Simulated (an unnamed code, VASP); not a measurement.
# Ba3B2 in VASP and in the unnamed code

```
Ba B
1.0
     4.65799    0.00000    0.00000
    -2.32900    4.03394    0.00000
     0.00000    0.00000    8.56847
Ba B
3 2
Cartesian
  2.3290 1.3446 1.7443
  2.3290 1.3446 6.8241
  0.0000 0.0000 4.2842
  0.0000 0.0000 0.0000
  0.0000 2.6893 4.2842
```

Change from the starting cell: species swapped into the Co3Ge2 type (P-6m2, No. 187).

Alike in both runs: functional PBE; k mesh 6 × 6 × 4; occupations gaussian, width 0.1 eV; no spin polarisation.

The unnamed code relaxed the structure, and its values are those at the end. VASP's run is a single point on that final structure, the one shown.

```csv
,VASP,unnamed code
version,VASP 6.6.1,unnamed code
potentials or method,"VASP PAW PBE potentials, release 64 (Ba_sv, B)","scalar-relativistic, plane waves, PAW"
plane-wave cutoff (eV),520,420
valence electrons in the cell,36,36
```

```csv
,VASP,unnamed code,unnamed code less VASP
gap on the k mesh at the Fermi level (eV),none,none,-
pressure (GPa),0.6,-0.1,-0.63
rms of the force components (eV/Å),0.005,0.004,-0.0003
```

A gap of «none» marks a metal or a gap that the smearing closes. With one functional, cell and mesh, what is left measures potentials, basis and numerics.

Spin-orbit coupling is off throughout.

Cost of the runs:

- unnamed code: 113 s of wall time on 1 thread of an Arm Neoverse V2, started by `dft run input.yaml --threads 1 --pin off --max-ram 2560MiB --backend cpu --events-out ev --progress --plain --runs-dir out`.

Each run was timed once on a host shared with other jobs, which can slow it. The unnamed code's time covers its whole relaxation, of 13 steps. The unnamed code was a development build. These times show the scale of the cost.
